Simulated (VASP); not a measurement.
Write the native input for VASP 6.6.1 that does the following.

```yaml
Task: single point
Functional: LDA
Potentials_or_basis: VASP PAW LDA potentials, release 64 (Ta_pv, O)
Cutoff: 600 eV
k_mesh: 8 × 8 × 8
Occupations: gaussian, width 0.05 eV
Spin: no spin polarisation
Dipole_correction: no
Further_INCAR_settings: ALGO = Normal; EDIFF = 1e-06; NBANDS = 35
```

The structure of Ta2O5 lies in POSCAR:

```
Ta2O5
1.0
   -2.6024691352      2.6024691352      5.0063500000
    2.6024691352     -2.6024691352      5.0063500000
    2.6024691352      2.6024691352     -5.0063500000
Ta O
2 5
Direct
    0.1963721092      0.1963721092      0.0000000000
    0.8036278908      0.8036278908      0.0000000000
    0.0000000000      0.0000000000      0.0000000000
    0.5000000000      0.0000000000      0.0000000000
    0.0000000000      0.5000000000      0.0000000000
    0.0000000000      0.0000000000      0.5000000000
    0.5000000000      0.5000000000      0.5000000000
```

The input as run:

INCAR

```
PREC = Accurate
ENCUT = 600
EDIFF = 1E-6
ISMEAR = 0
SIGMA = 0.05
LREAL = F
LASPH = T
NELM = 120
ALGO = Normal
ISIF = 2
LWAVE = F
LCHARG = F
GGA = CA
NBANDS = 35
GGA_COMPAT = F
```

KPOINTS

```
regular mesh
0
Gamma
  8 8 8
```

Potentials or basis: VASP PAW LDA potentials, release 64 (Ta_pv, O).

Command:

```sh
$ cat potpaw_LDA.64/Ta_pv/POTCAR potpaw_LDA.64/O/POTCAR > POTCAR
$ mpirun -np 1 vasp_std > vasp.out
```

Results of the run:

- Pressure: -4.8 GPa
- Largest force: 1.988 eV/Å
- Band gap on the k mesh: 1.48 eV

Caveat: the stress differs along the axes, from -11 to -2 GPa; spin-orbit coupling is left out, which moves the levels of the heavy elements; forces of over 1 eV/Å act on the atoms, so gaps and moduli don't describe the material at rest.

Run time: 15 min on 1 thread of Oxide Virtual Turin-like Processor (shared host), peak memory 0.41 GiB.
